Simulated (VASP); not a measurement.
# Ta (Im-3m) in VASP: notebook

Runs on Ta. Level: PBE. Tasks: single point.

All numbers are computed with VASP 6.6.1; they aren't measurements. Logs are shortened: lines on timing, memory, paths and dates and some standing lists are left out, and cuts for length are marked.

## 1. The cell of the first run

It takes space group Im-3m (No. 229, cubic). Conventional cell: a = 3.319 Å, b = 3.319 Å, c = 3.319 Å, α = 90.00°, β = 90.00°, γ = 90.00°. Ta (site symmetry m-3m) has 14 Ta at 2.87 to 3.32 Å within 3.8 Å.

## 2. Single point, PBE

Input file INCAR:

```
SYSTEM = Ta
PREC     = Accurate       ! precision mode
ENCUT    = 520            ! plane-wave cutoff, eV
EDIFF    = 1E-6           ! SCF threshold, eV
ISMEAR   = 0              ! smearing method
SIGMA    = 0.15           ! smearing width, eV
LREAL    = .FALSE.        ! projectors in reciprocal space
LASPH    = .TRUE.         ! aspherical terms in the spheres
NELM     = 100            ! most SCF steps
ALGO     = Fast           ! electronic algorithm
ISIF     = 2              ! what is computed and relaxed
LWAVE    = .FALSE.        ! write WAVECAR
LCHARG   = .FALSE.        ! write CHGCAR
GGA      = PE             ! functional
NBANDS   = 12             ! bands
```

Input file KPOINTS:

```
Automatic mesh
0
G
  26 26 26
  0 0 0
```

Input file POSCAR:

```
Ta
1.0
   -1.6593948201      1.6593948201      1.6593948201
    1.6593948201     -1.6593948201      1.6593948201
    1.6593948201      1.6593948201     -1.6593948201
Ta
1
Direct
    0.0000000000      0.0000000000      0.0000000000
```

Potentials or basis: VASP PAW PBE potentials, release 64 (Ta_pv).

The run is started by

```sh
> cat potpaw_PBE.64/Ta_pv/POTCAR > POTCAR
> mpirun -np 1 vasp_std > vasp.out
```

OUTCAR:

```text
SYSTEM = Ta
   PREC = Accurate
   ENCUT = 520
   EDIFF = 1E-6
   ISMEAR = 0
   LREAL = .FALSE.
   LASPH = .TRUE.
   NELM = 100
   ISIF = 2
   GGA = PE

 ion  position               nearest neighbor table
   1  0.000  0.000  0.000-

  LATTYP: Found a body centered cubic cell.
 ALAT       =     3.3187896402

  Lattice vectors:

 A1 = (  -1.6593948201,   1.6593948201,   1.6593948201)
 A2 = (   1.6593948201,  -1.6593948201,   1.6593948201)
 A3 = (   1.6593948201,   1.6593948201,  -1.6593948201)

Analysis of symmetry for initial positions (statically):
=====================================================================
 Subroutine PRICEL returns:
 Original cell was already a primitive cell.

 Routine SETGRP: Setting up the symmetry group for a
 body centered cubic supercell.

 Subroutine GETGRP returns: Found 48 space group operations
 (whereof 48 operations were pure point group operations)
 out of a pool of 48 trial point group operations.

The static configuration has the point symmetry O_h .

Analysis of symmetry for dynamics (positions and initial velocities):
=====================================================================
 Subroutine PRICEL returns:
 Original cell was already a primitive cell.

 Routine SETGRP: Setting up the symmetry group for a
 body centered cubic supercell.

 Subroutine GETGRP returns: Found 48 space group operations
 (whereof 48 operations were pure point group operations)
 out of a pool of 48 trial point group operations.

The dynamic configuration has the point symmetry O_h .

 Subroutine INISYM returns: Found 48 space group operations
 (whereof 48 operations are pure point group operations),
 and found     1 'primitive' translations

----------------------------------------------------------------------------------------

                                     Primitive cell

  volume of cell :      18.2772

  direct lattice vectors                    reciprocal lattice vectors
    -1.659394820  1.659394820  1.659394820     0.000000000  0.301314668  0.301314668
     1.659394820 -1.659394820  1.659394820     0.301314668  0.000000000  0.301314668
     1.659394820  1.659394820 -1.659394820     0.301314668  0.301314668  0.000000000

  length of vectors
     2.874156138  2.874156138  2.874156138     0.426123291  0.426123291  0.426123291

  position of ions in fractional coordinates (direct lattice)
     0.000000000  0.000000000  0.000000000

  ion indices of the primitive-cell ions
   primitive index   ion index
                 1           1

----------------------------------------------------------------------------------------

 KPOINTS: Automatic mesh

Automatic generation of k-mesh.
 Grid dimensions read from file:
 generate k-points for:   26   26   26

 Generating k-lattice:

  Cartesian coordinates                     Fractional coordinates (reciprocal lattice)
     0.000000000  0.011589026  0.011589026     0.038461538  0.000000000  0.000000000
     0.011589026  0.000000000  0.011589026     0.000000000  0.038461538  0.000000000
     0.011589026  0.011589026  0.000000000     0.000000000  0.000000000  0.038461538

  Length of vectors
     0.016389357  0.016389357  0.016389357

  Shift w.r.t. Gamma in fractional coordinates (k-lattice)
     0.000000000  0.000000000  0.000000000

 Subroutine IBZKPT returns following result:
 ===========================================

 Found    511 irreducible k-points:

 Following reciprocal coordinates:
            Coordinates               Weight
  0.000000  0.000000  0.000000      1.000000
  0.038462  0.000000  0.000000     12.000000
  0.076923  0.000000  0.000000     12.000000
  0.115385  0.000000  0.000000     12.000000
  0.153846  0.000000  0.000000     12.000000
  0.192308  0.000000  0.000000     12.000000
[... 16 lines left out ...]
  0.346154  0.038462  0.000000     48.000000
  0.384615  0.038462  0.000000     48.000000
 [... further k-points ...]
   k-points           NKPTS =    511   k-points in BZ     NKDIM =    511   number of bands    NBANDS=     12
   number of dos      NEDOS =    301   number of ions     NIONS =      1
   total plane-waves  NPLWV =  13824
   dimension x,y,z NGX =    24 NGY =   24 NGZ =   24
   dimension x,y,z NGXF=    48 NGYF=   48 NGZF=   48
   ions per type =               1
   NGX,Y,Z   is equivalent  to a cutoff of  13.88, 13.88, 13.88 a.u.
   NGXF,Y,Z  is equivalent  to a cutoff of  27.76, 27.76, 27.76 a.u.
 SYSTEM =  Ta
   PREC   = accura    normal or accurate (medium, high low for compatibility)
   ISTART =      0    job   : 0-new  1-cont  2-samecut
   ICHARG =      2    charge: 1-file 2-atom 10-const
   ISPIN  =      1    spin polarized calculation?
   LNONCOLLINEAR =      F non collinear calculations
   LSORBIT =      F    spin-orbit coupling
   LASPH  =      T    aspherical Exc in radial PAW
   ENCUT  =  520.0 eV  38.22 Ry    6.18 a.u.   5.34  5.34  5.34*2*pi/ulx,y,z
   NELM   =    100;   NELMIN=  2; NELMDL= -5     # of ELM steps
   EDIFF  = 0.1E-05   stopping-criterion for ELM
   LREAL  =      F    real-space projection
   EDIFFG = 0.1E-04   stopping-criterion for IOM
   NSW    =      0    number of steps for IOM
   IBRION =     -1    ionic relax: 0-MD 1-quasi-New 2-CG
   NFREE  =      0    steps in history (QN), initial steepest desc. (CG)
   ISIF   =      2    stress and relaxation
   ISYM   =      2    0-nonsym 1-usesym 2-fastsym
   POTIM  = 0.5000    time-step for ionic-motion
   TEBEG  =    0.0;   TEEND  =   0.0 temperature during run
   PSTRESS=    0.0 pullay stress
   NELECT =      11.0000    total number of electrons
   NUPDOWN=      -1.0000    fix difference up-down
   EMIN   =  10.00;   EMAX   =-10.00  energy-range for DOS
   EFERMI =   0.00;   METHOD = LEGACY
   ISMEAR =     0;   SIGMA  =   0.15  broadening in eV -4-tet -1-fermi 0-gaus
   EFERMI_NEDOS =   21; number of points for ismear=-14 and -15
   IALGO  =     68    algorithm
   IMIX   =      4    mixing-type and parameters
     AMIX     =   0.40;   BMIX     =  1.00
     AMIX_MAG =   1.60;   BMIX_MAG =  1.00
  volume/ion in A,a.u.               =      18.28       123.34
  Fermi-wavevector in a.u.,A,eV,Ry     =   1.382195  2.611970 25.993429  1.910463
  Thomas-Fermi vector in A             =   2.506909
   LORBIT       =      0    0 simple, 1 ext, 2 COOP (PROOUT), +10 PAW based schemes
   GGA     = PE    functional components
   LHFCALC =     F    Hartree Fock is set to
   AEXX    =    0.0000 exact exchange contribution
   IVDW    =     0    specifies the selected vdW correction
   LEPSILON=     F    determine dielectric tensor
   LRPA    =     F    only Hartree local field effects (RPA)
 non-spin polarized calculation
 RMM-DIIS sequential band-by-band and
 Gauss-broadening in eV      SIGMA  =   0.15
  energy-cutoff  :      520.00
  volume of cell :       18.28
 maximum number of plane-waves:       531
 NGX is ok and might be reduce to    24

 number of electron      11.0000001 magnetization

 Free energy of the ion-electron system (eV)
  ---------------------------------------------------
  ext. energy  EPLUGINS =         0.00000000
  ---------------------------------------------------
  free energy    TOTEN  =       -11.82031960 eV

  energy without entropy =      -11.80576994  energy(sigma->0) =      -11.81304477

 E-fermi :   5.3643     XC(G=0): -12.5437

 val. band max:        5.3623398011   @ k =  -0.1538   0.2308   0.0385
 cond. band min:       5.3741691686   @ k =   0.2308   0.0000   0.0000
 fundamental gap:      0.0118293675
 Fermi energy:         5.3643492393

 k-point     1 :       0.0000    0.0000    0.0000
  band No.  band energies     occupation
      1     -27.7639      2.00000
      2     -27.7639      2.00000
      3     -27.7639      2.00000
      4      -2.4914      2.00000
      5       6.1014      0.00000
      6       6.1014      0.00000
      7       6.1014      0.00000
      8       9.3229      0.00000
      9       9.3229      0.00000
     10      20.3103      0.00000
     11      20.3103      0.00000
     12      20.3103      0.00000

 k-point     2 :       0.0385    0.0000    0.0000
  band No.  band energies     occupation
      1     -27.7816      2.00000
      2     -27.7694      2.00000
      3     -27.7640      2.00000
      4      -2.4260      2.00000
      5       6.0585      0.00000
      6       6.0903      0.00000
      7       6.1652      0.00000
      8       9.2501      0.00000
      9       9.3229      0.00000
     10      20.3704      0.00000
     11      20.4253      0.00000
     12      20.4853      0.00000

 k-point     3 :       0.0769    0.0000    0.0000
  band No.  band energies     occupation
      1     -27.8333      2.00000
      2     -27.7854      2.00000
      3     -27.7643      2.00000
      4      -2.2327      2.00000
      5       5.9349      0.00000
      6       6.0490      0.00000
      7       6.3553      0.00000
      8       9.0650      0.00000
      9       9.3245      0.00000
     10      20.5375      0.00000
     11      20.7645      0.00000
     12      20.9703      0.00000
[... 286 lines left out ...]
 k-point    23 :       0.3462    0.0385    0.0000
  band No.  band energies     occupation
      1     -28.7039      2.00000
      2     -28.0703      2.00000
      3     -27.7761      2.00000
      4       0.9318      2.00000
      5       4.1789      2.00000
      6       5.5590      0.06647
      7       9.1435      0.00000
      8       9.9281      0.00000
      9      11.1692      0.00000
     10      18.3902      0.00000
     11      18.8643      0.00000
     12      20.0257      0.00000

 k-point    24 :       0.3846    0.0385    0.0000
  band No.  band energies     occupation
      1     -28.7863      2.00000
      2     -28.0993      2.00000
      3     -27.7767      2.00000
      4       1.0512      2.00000
      5       4.0338      2.00000
      6       5.9960      0.00000
      7       9.2266      0.00000
      8      10.0580      0.00000
      9      11.9710      0.00000
     10      17.7435      0.00000
     11      18.0752      0.00000
     12      20.0209      0.00000

 [... further k-points ...]

------------------------ aborting loop because EDIFF is reached ----------------------------------------

  FORCE on cell =-STRESS in cart. coord.  units (eV):
  Direction    XX          YY          ZZ          XY          YZ          ZX
  --------------------------------------------------------------------------------------
  -------------------------------------------------------------------------------------
  Total        0.0316039      0.0316039      0.0316039     -0.0000000     -0.0000000      0.0000000
  in kB        2.7703961      2.7703961      2.7703961     -0.0000000     -0.0000000      0.0000000
  external PRESSURE =       2.7703961 kB  Pullay stress =       0.0000000 kB

 VOLUME and BASIS-vectors are now :
 -----------------------------------------------------------------------------
  energy-cutoff  :      520.00
  volume of cell :       18.28
      direct lattice vectors                 reciprocal lattice vectors
    -1.659394820  1.659394820  1.659394820     0.000000000  0.301314668  0.301314668
     1.659394820 -1.659394820  1.659394820     0.301314668  0.000000000  0.301314668
     1.659394820  1.659394820 -1.659394820     0.301314668  0.301314668  0.000000000

 POSITION                                       TOTAL-FORCE (eV/Angst)
 -----------------------------------------------------------------------------------
      0.00000      0.00000      0.00000        -0.000000      0.000000     -0.000000
 -----------------------------------------------------------------------------------
    total drift:                               -0.000000      0.000000      0.000000

  FREE ENERGIE OF THE ION-ELECTRON SYSTEM (eV)
  ---------------------------------------------------
  free  energy   TOTEN  =       -11.8203196016 eV

  energy  without entropy=      -11.8057699363  energy(sigma->0) =      -11.81304477
```

Run time: 3 min. Hardware: 1 thread of Oxide Virtual Turin-like, shared host; peak memory 0.19 GiB.

What came out:

```
Free energy            : -11.8203 eV
Pressure               : 0.3 GPa
Band gap on the k mesh : zero (an odd number of electrons rules out a gap without spin polarisation)
```

Levels at points of the mesh, in eV from the Fermi level:
```csv
k point,band 2,band 3,band 4,band 5,band 6,band 7,band 8,band 9,band 10,band 11
"(0.00, 0.00, 0.00)",-33.13,-33.13,-7.86,0.74,0.74,0.74,3.96,3.96,14.95,14.95
"(0.50, 0.00, 0.00)",-33.49,-33.13,-4.31,-1.50,1.53,3.83,4.84,7.66,11.50,11.88
"(0.50, 0.50, 0.50)",-33.91,-33.91,-3.71,-3.71,6.72,6.72,6.72,8.53,8.53,8.53
```

Caveat: spin-orbit coupling is left out, which moves the levels of the heavy elements.

## 3. Single point, PBE

Input file INCAR:

```
PREC = Accurate
ENCUT = 520
EDIFF = 1E-6
ISMEAR = 0
SIGMA = 0.15
LREAL = F
LASPH = T
NELM = 80
ALGO = Fast
ISIF = 2
LWAVE = F
LCHARG = F
GGA = PE
NBANDS = 18
```

Input file KPOINTS:

```
regular mesh
0
Gamma
  22 22 14
```

Input file POSCAR:

```
Ta
1.0
   -1.6593948201      1.6593948201      1.6593948201
    1.6593948201     -1.6593948201      1.6593948201
    3.3187896402      3.3187896402      0.0000000000
Ta
2
Direct
    0.0000000000      0.0000000000      0.0000000000
    0.5000000000      0.5000000000      0.5000000000
```

Potentials or basis: VASP PAW PBE potentials, release 64 (Ta_pv).

The run is started by

```sh
> cat potpaw_PBE.64/Ta_pv/POTCAR > POTCAR
> mpirun -np 1 vasp_std > vasp.out
```

Wall time 16 min (1 thread of Oxide Virtual Turin-like, shared host); peak memory 0.6 GiB.

Results (log left out):

```yaml
Free_energy: -23.6400 eV
Pressure: 0.3 GPa
Band_gap_on_the_k_mesh: zero (bands 11 and 12 overlap by 2.95 eV)
```

Levels at points of the mesh, in eV from the Fermi level:
```csv
k point,band 8,band 9,band 10,band 11,band 12,band 13,band 14,band 15
"(0.00, 0.00, 0.00)",-4.31,-1.50,0.74,0.74,0.74,1.52,3.83,3.96
"(0.50, 0.00, 0.00)",-3.07,-1.40,-1.40,-0.56,-0.56,3.56,3.56,4.74
"(0.50, 0.50, 0.00)",-3.71,-3.71,-1.50,1.52,3.83,4.84,6.72,6.72
"(0.00, 0.00, 0.50)",-5.59,-0.53,-0.53,-0.08,-0.08,3.29,3.29,3.38
"(0.50, 0.00, 0.50)",-4.31,-1.50,-1.50,1.52,1.52,3.83,3.83,4.84
"(0.50, 0.50, 0.50)",-2.88,-1.86,-1.86,1.11,1.11,1.71,1.71,7.17
```

Caveat: spin-orbit coupling is left out, which moves the levels of the heavy elements.
